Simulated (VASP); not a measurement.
# Ta19W in VASP: single point with PBEsol

Aim: the single point of Ta19W with PBEsol.

All numbers are computed with VASP 6.6.1; they aren't measurements. Logs are shortened: lines on timing, memory, paths and dates and some standing lists are left out, and cuts for length are marked.

## Step 1: The cell of the first run

The cell holds a slab with vacuum, 20 atoms: a = 5.682 Å, b = 5.682 Å, c = 21.278 Å, α = 90.00°, β = 90.00°, γ = 109.47°.

## Step 2: Single point, PBEsol

INCAR

```
SYSTEM = Ta19W
PREC = Accurate ; ENCUT = 520
EDIFF = 1E-6 ; ISMEAR = 1
SIGMA = 0.1 ; LREAL = Auto
LASPH = .True. ; NELM = 100
ALGO = Normal ; ISIF = 2
LWAVE = .False. ; LCHARG = .False.
LDIPOL = .True. ; IDIPOL = 3
DIPOL = 0.5 0.5 0.500 ; GGA = PS
NBANDS = 128
```

KPOINTS

```
regular mesh
0
Gamma
  5 5 1
  0 0 0
```

POSCAR

```
Ta19W
1.0
    5.6818529412      0.0000000145      0.0000000000
   -1.8939510001      5.3569023189      0.0000000000
    0.0000000000      0.0000000000     21.2783860380
Ta W
19 1
Direct
   -0.0014644090     -0.0014644090      0.2874112602
    0.0012047349      0.4987952651      0.2879702842
    0.4987952651      0.0012047349      0.2879702842
    0.5014644090      0.5014644090      0.2874112602
    0.2500000000      0.2500000000      0.3920271656
    0.2500000000      0.7500000000      0.3920586001
    0.7500000000      0.2500000000      0.3920586001
    0.7500000000      0.7500000000      0.3918208849
    0.5049826558      0.5049826558      0.5014943940
    0.4975203097      0.0024796903      0.4998860324
    1.0024796903      0.4975203097      0.4998860324
   -0.0049826558     -0.0049826558      0.5014943940
    0.7500000000      0.2500000000      0.6084857833
    0.2500000000      0.7500000000      0.6084857833
    0.2500000000      0.2500000000      0.6084604496
   -0.0095517838     -0.0095517838      0.7102086339
    0.0033991239      0.4966008761      0.7123500326
    0.4966008761      0.0033991239      0.7123500326
    0.5095517838      0.5095517838      0.7102086339
    0.7500000000      0.7500000000      0.6079614586
```

Potentials or basis: VASP PAW PBE potentials, release 64 (Ta_pv, W_sv).

Started as:

```
> cat potpaw_PBE.64/Ta_pv/POTCAR potpaw_PBE.64/W_sv/POTCAR > POTCAR
> mpirun -np 1 vasp_std > vasp.out
```

OUTCAR:

```text
SYSTEM = Ta19W
   PREC = Accurate
   ENCUT = 520
   EDIFF = 1E-6
   ISMEAR = 1
   LREAL = Auto
   LASPH = .True.
   NELM = 100
   ISIF = 2
   GGA = PS

 ion  position               nearest neighbor table
   1  0.999  0.999  0.287-   8 2.76   5 2.77   2 2.84   3 2.84   2 2.84   3 2.84   7 3.22   6 3.22
                             4 3.26   4 3.30
   2  0.001  0.499  0.288-   6 2.76   7 2.76   1 2.84   4 2.84   1 2.84   4 2.84   5 3.20   8 3.21
                             3 3.28   3 3.28
   3  0.499  0.001  0.288-   6 2.76   7 2.76   4 2.84   1 2.84   4 2.84   1 2.84   5 3.20   8 3.21
                             2 3.28   2 3.28
   4  0.501  0.501  0.287-   8 2.76   5 2.77   3 2.84   2 2.84   3 2.84   2 2.84   7 3.22   6 3.22
                             1 3.26   1 3.30
   5  0.250  0.250  0.392-   1 2.77   4 2.77   6 2.84   6 2.84   7 2.84   7 2.84   9 2.87  12 2.87
                             3 3.20   2 3.20  11 3.25  10 3.25   8 3.28   8 3.28
   6  0.250  0.750  0.392-   2 2.76   3 2.76  10 2.82  11 2.82   5 2.84   5 2.84   8 2.84   8 2.84
                             1 3.22   4 3.22   7 3.28   7 3.28  12 3.29   9 3.29
   7  0.750  0.250  0.392-   2 2.76   3 2.76  10 2.82  11 2.82   5 2.84   5 2.84   8 2.84   8 2.84
                             1 3.22   4 3.22   6 3.28   6 3.28  12 3.29   9 3.29
   8  0.750  0.750  0.392-   1 2.76   4 2.76   9 2.83  12 2.83   7 2.84   7 2.84   6 2.84   6 2.84
                             3 3.21   2 3.21   5 3.28   5 3.28  10 3.28  11 3.28
   9  0.505  0.505  0.501-  20 2.78  15 2.82   8 2.83  10 2.84  11 2.84  10 2.84  11 2.84   5 2.87
[... 9 lines left out ...]
  14  0.250  0.750  0.608-  17 2.75  18 2.75  10 2.83  11 2.83  15 2.84  15 2.84  20 2.84  20 2.84
                            19 3.17  16 3.17   9 3.25  12 3.25  13 3.28  13 3.28
  15  0.250  0.250  0.608-  16 2.75  19 2.75   9 2.82  12 2.82  14 2.84  14 2.84  13 2.84  13 2.84
                            18 3.18  17 3.18  11 3.26  10 3.26  20 3.28  20 3.28
  16  0.990  0.990  0.710-  20 2.69  15 2.75  17 2.83  18 2.83  17 2.85  18 2.85  19 3.16  13 3.17
                            14 3.17  19 3.41
  17  0.003  0.497  0.712-  14 2.75  13 2.75  16 2.83  19 2.83  16 2.85  19 2.85  15 3.18  20 3.23
                            18 3.28  18 3.28
  18  0.497  0.003  0.712-  14 2.75  13 2.75  19 2.83  16 2.83  19 2.85  16 2.85  15 3.18  20 3.23
                            17 3.28  17 3.28
  19  0.510  0.510  0.710-  20 2.69  15 2.75  18 2.83  17 2.83  18 2.85  17 2.85  16 3.16  13 3.17
                            14 3.17  16 3.41
  20  0.750  0.750  0.608-  16 2.69  19 2.69   9 2.78  12 2.78  13 2.84  13 2.84  14 2.84  14 2.84
                            18 3.23  17 3.23  15 3.28  15 3.28  11 3.28  10 3.28

  LATTYP: Found a base centered orthorhombic cell.
 ALAT       =     6.5608386449
 B/A-ratio  =     1.4142135641
 C/A-ratio  =     3.2432417850

  Lattice vectors:

 A1 = (   5.6818529412,   0.0000000145,   0.0000000000)
 A2 = (  -1.8939510001,   5.3569023189,   0.0000000000)
 A3 = (   0.0000000000,   0.0000000000,  21.2783860380)

Analysis of symmetry for initial positions (statically):
=====================================================================
 Subroutine PRICEL returns:
 Original cell was already a primitive cell.

 Routine SETGRP: Setting up the symmetry group for a
 base centered orthorhombic supercell.

 Subroutine GETGRP returns: Found  4 space group operations
 (whereof  2 operations were pure point group operations)
 out of a pool of  8 trial point group operations.

The static configuration has the point symmetry C_1h.
 The point group associated with its full space group is C_2v.

Analysis of symmetry for dynamics (positions and initial velocities):
=====================================================================
 Subroutine PRICEL returns:
 Original cell was already a primitive cell.

 Routine SETGRP: Setting up the symmetry group for a
 base centered orthorhombic supercell.

 Subroutine GETGRP returns: Found  4 space group operations
 (whereof  2 operations were pure point group operations)
 out of a pool of  8 trial point group operations.

The dynamic configuration has the point symmetry C_1h.
 The point group associated with its full space group is C_2v.

 Subroutine INISYM returns: Found  4 space group operations
 (whereof  2 operations are pure point group operations),
 and found     1 'primitive' translations

----------------------------------------------------------------------------------------

                                     Primitive cell

  volume of cell :     647.6530

  direct lattice vectors                    reciprocal lattice vectors
[... 65 lines left out ...]
     0.000000000  0.000000000  0.046996046     0.000000000  0.000000000  1.000000000

  Length of vectors
     0.037335010  0.037335010  0.046996046

  Shift w.r.t. Gamma in fractional coordinates (k-lattice)
     0.000000000  0.000000000  0.000000000

 Subroutine IBZKPT returns following result:
 ===========================================

 Found      9 irreducible k-points:

 Following reciprocal coordinates:
            Coordinates               Weight
  0.000000  0.000000  0.000000      1.000000
  0.200000  0.000000  0.000000      4.000000
  0.400000  0.000000  0.000000      4.000000
  0.200000  0.200000  0.000000      2.000000
  0.400000  0.200000  0.000000      4.000000
 -0.400000  0.200000  0.000000      4.000000
 -0.200000  0.200000  0.000000      2.000000
  0.400000  0.400000  0.000000      2.000000
 -0.400000  0.400000  0.000000      2.000000
   k-points           NKPTS =      9   k-points in BZ     NKDIM =      9   number of bands    NBANDS=    128
   number of dos      NEDOS =    301   number of ions     NIONS =     20
   total plane-waves  NPLWV = 282240
   dimension x,y,z NGX =    42 NGY =   42 NGZ =  160
   dimension x,y,z NGXF=    84 NGYF=   84 NGZF=  320
   ions per type =              19   1
   NGX,Y,Z   is equivalent  to a cutoff of  12.29, 12.29, 12.50 a.u.
   NGXF,Y,Z  is equivalent  to a cutoff of  24.58, 24.58, 25.00 a.u.
 SYSTEM =  Ta19W
   PREC   = accura    normal or accurate (medium, high low for compatibility)
   ISTART =      0    job   : 0-new  1-cont  2-samecut
   ICHARG =      2    charge: 1-file 2-atom 10-const
   ISPIN  =      1    spin polarized calculation?
   LNONCOLLINEAR =      F non collinear calculations
   LSORBIT =      F    spin-orbit coupling
   LASPH  =      T    aspherical Exc in radial PAW
   ENCUT  =  520.0 eV  38.22 Ry    6.18 a.u.  10.56 10.56 39.56*2*pi/ulx,y,z
   NELM   =    100;   NELMIN=  2; NELMDL= -5     # of ELM steps
   EDIFF  = 0.1E-05   stopping-criterion for ELM
   LREAL  =      T    real-space projection
   EDIFFG = 0.1E-04   stopping-criterion for IOM
   NSW    =      0    number of steps for IOM
[... 5 lines left out ...]
   TEBEG  =    0.0;   TEEND  =   0.0 temperature during run
   PSTRESS=    0.0 pullay stress
   NELECT =     223.0000    total number of electrons
   NUPDOWN=      -1.0000    fix difference up-down
   EMIN   =  10.00;   EMAX   =-10.00  energy-range for DOS
   EFERMI =   0.00;   METHOD = LEGACY
   ISMEAR =     1;   SIGMA  =   0.10  broadening in eV -4-tet -1-fermi 0-gaus
   EFERMI_NEDOS =   21; number of points for ismear=-14 and -15
   IALGO  =     38    algorithm
   IMIX   =      4    mixing-type and parameters
     AMIX     =   0.40;   BMIX     =  1.00
     AMIX_MAG =   1.60;   BMIX_MAG =  1.00
  volume/ion in A,a.u.               =      32.38       218.53
  Fermi-wavevector in a.u.,A,eV,Ry     =   1.147437  2.168342 17.913600  1.316612
  Thomas-Fermi vector in A             =   2.284117
   LORBIT       =      0    0 simple, 1 ext, 2 COOP (PROOUT), +10 PAW based schemes
   GGA     = PS    functional components
   LHFCALC =     F    Hartree Fock is set to
   AEXX    =    0.0000 exact exchange contribution
   IVDW    =     0    specifies the selected vdW correction
   LEPSILON=     F    determine dielectric tensor
   LRPA    =     F    only Hartree local field effects (RPA)
 non-spin polarized calculation
 Methfessel and Paxton  Order N= 1 SIGMA  =   0.10
  energy-cutoff  :      520.00
  volume of cell :      647.65
 maximum number of plane-waves:     17491
 NGX is ok and might be reduce to    42

 dipolmoment           0.000000      0.000000      0.000919 electrons x Angstroem

 number of electron     223.0000024 magnetization

 dipolmoment           0.000000      0.000000     -0.007098 electrons x Angstroem

 Free energy of the ion-electron system (eV)
  ---------------------------------------------------
  ext. energy  EPLUGINS =         0.00000000
  ---------------------------------------------------
  free energy    TOTEN  =      -242.52600976 eV

  energy without entropy =     -242.51939112  energy(sigma->0) =     -242.52380355

 E-fermi :   1.0741     XC(G=0):  -7.9049

 val. band max:        1.0599414154   @ k =  -0.2000   0.2000   0.0000
 cond. band min:       1.0749003645   @ k =  -0.4000   0.2000   0.0000
 fundamental gap:      0.0149589491
 Fermi energy:         1.0740599752

 k-point     1 :       0.0000    0.0000    0.0000
  band No.  band energies     occupation
      1     -72.1225      2.00000
      2     -36.4296      2.00000
      3     -36.4166      2.00000
      4     -36.4018      2.00000
      5     -33.3536      2.00000
      6     -33.3371      2.00000
[... 1123 lines left out ...]
    122       2.1497     -0.00000
    123       2.3599     -0.00000
 [bands above 123 left out]

------------------------ aborting loop because EDIFF is reached ----------------------------------------

 vacuum level on the upper side and lower side of the slab       (xc-potential included)        -0.362        -0.335

  FORCE on cell =-STRESS in cart. coord.  units (eV):
  Direction    XX          YY          ZZ          XY          YZ          ZX
  --------------------------------------------------------------------------------------
  -------------------------------------------------------------------------------------
  Total       -9.4165708     -7.9747813      0.3109554      2.0389982      0.0000000      0.0000000
  in kB      -23.2949057    -19.7281773      0.7692479      5.0441156      0.0000000      0.0000000
  external PRESSURE =     -14.0846117 kB  Pullay stress =       0.0000000 kB

 VOLUME and BASIS-vectors are now :
 -----------------------------------------------------------------------------
  energy-cutoff  :      520.00
  volume of cell :      647.65
      direct lattice vectors                 reciprocal lattice vectors
     5.681852941  0.000000015  0.000000000     0.175998923  0.062225017  0.000000000
    -1.893951000  5.356902319  0.000000000    -0.000000000  0.186675048  0.000000000
     0.000000000  0.000000000 21.278386038     0.000000000  0.000000000  0.046996046

 POSITION                                       TOTAL-FORCE (eV/Angst)
 -----------------------------------------------------------------------------------
      3.78235      5.34906      6.11565         0.005106      0.007221      0.013621
     -0.93785      2.67200      6.12754        -0.004767      0.003370     -0.035288
      2.83180      0.00645      6.12754         0.004767     -0.003370     -0.035288
      1.89950      2.68630      6.11565        -0.005106     -0.007221      0.013621
      0.94698      1.33923      8.34171         0.000000     -0.000000     -0.015725
     -0.00000      4.01768      8.34237         0.000000     -0.000000     -0.008758
[... 12 lines left out ...]
      1.93013      2.72962     15.11209         0.003221      0.004556      0.070153
      2.84093      4.01768     12.93644         0.000000     -0.000000      0.050562
 -----------------------------------------------------------------------------------
    total drift:                                0.000000      0.000000     -0.007024

  FREE ENERGIE OF THE ION-ELECTRON SYSTEM (eV)
  ---------------------------------------------------
  free  energy   TOTEN  =      -242.5260097601 eV

  energy  without entropy=     -242.5193911151  energy(sigma->0) =     -242.52380355

 vacuum level on the upper side and lower side of the slab         5.563         5.595
```

Run time: 22 min. Hardware: 1 thread of AMD EPYC 9R45 (Zen 5), shared host; peak memory 0.85 GiB.

What came out:

```yaml
Free_energy: -242.5260 eV
Largest_force: 0.070 eV/Å
Band_gap_on_the_k_mesh: zero (an odd number of electrons rules out a gap without spin polarisation)
```

Forces on the atoms (eV/Å):
```
Ta   0.005  0.007  0.014
Ta  -0.005  0.003 -0.035
Ta   0.005 -0.003 -0.035
Ta  -0.005 -0.007  0.014
Ta   0.000  0.000 -0.016
Ta   0.000  0.000 -0.009
Ta   0.000  0.000 -0.009
Ta   0.000  0.000  0.004
Ta   0.010  0.014  0.064
Ta  -0.008  0.005 -0.043
Ta   0.008 -0.005 -0.043
Ta  -0.010 -0.014  0.064
Ta   0.000  0.000 -0.023
Ta   0.000  0.000 -0.023
Ta   0.000  0.000 -0.024
Ta  -0.003 -0.005  0.070
Ta   0.016 -0.011 -0.045
Ta  -0.016  0.011 -0.045
Ta   0.003  0.005  0.070
W    0.000  0.000  0.051
```

Caveat: the PAW data sets were made with another functional, which shifts forces and pressure a little; spin-orbit coupling is left out, which moves the levels of the heavy elements.
